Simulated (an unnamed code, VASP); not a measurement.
**Two plane-wave programs on MgCd3O**

```xyz
5
Lattice="4.6156 0.0000 0.0000 0.0000 4.6156 0.0000 0.0000 0.0000 6.8085" Properties=species:S:1:pos:R:3 pbc="T T T"
Mg    2.3078    2.3078    4.4779
Cd    2.3078    0.0000    6.4843
Cd    0.0000    2.3078    6.4843
Cd    2.3078    2.3078    1.6639
O     0.0000    0.0000    6.5355
```

Alike in both runs: task single point; functional PBE; k mesh 4 × 4 × 4; occupations gaussian, width 0.1 eV; collinear spin.

```csv
,VASP,unnamed code
version,VASP 6.6.1,unnamed code
potentials or method,"VASP PAW PBE potentials, release 64 (Mg, Cd, O)","scalar-relativistic, plane waves, PAW"
plane-wave cutoff (eV),600,420
valence electrons in the cell,44,76
```

|  | VASP | unnamed code | unnamed code less VASP |
| --- | --- | --- | --- |
| gap on the k mesh at the Fermi level (eV) | none | none | - |
| pressure (GPa) | 0.3 | 0.2 | -0.16 |
| traceless stress, the component that is largest in VASP (GPa) | 0.00 | 0.20 | +0.194 |
| rms of the force components (eV/Å) | 0.014 | 0.006 | -0.0077 |
| net moment per atom (μB) | 0.00 | 0.00 | 0.000 |

Atom by atom the forces differ by 0.008 eV/Å (rms over components). A gap of «none» marks a metal or a gap that the smearing closes. VASP's potentials hold 44 valence electrons a cell and the unnamed code's 76, so a difference there can come from the potentials and not from the codes. The unnamed code's warnings: seeded moment not kept.

Time and hardware:

- unnamed code: 85 s of wall time on 1 thread of an Intel Xeon at 2.5 GHz (Skylake/Cascade Lake), started by `dft run input.yaml --threads 1 --pin off --max-ram 2560MiB --backend cpu --events-out ev --progress --plain --runs-dir out`.

Each time is that of a single run on a host shared with other jobs, which can slow it. A time includes anything else that the run computed. The unnamed code was a development build.
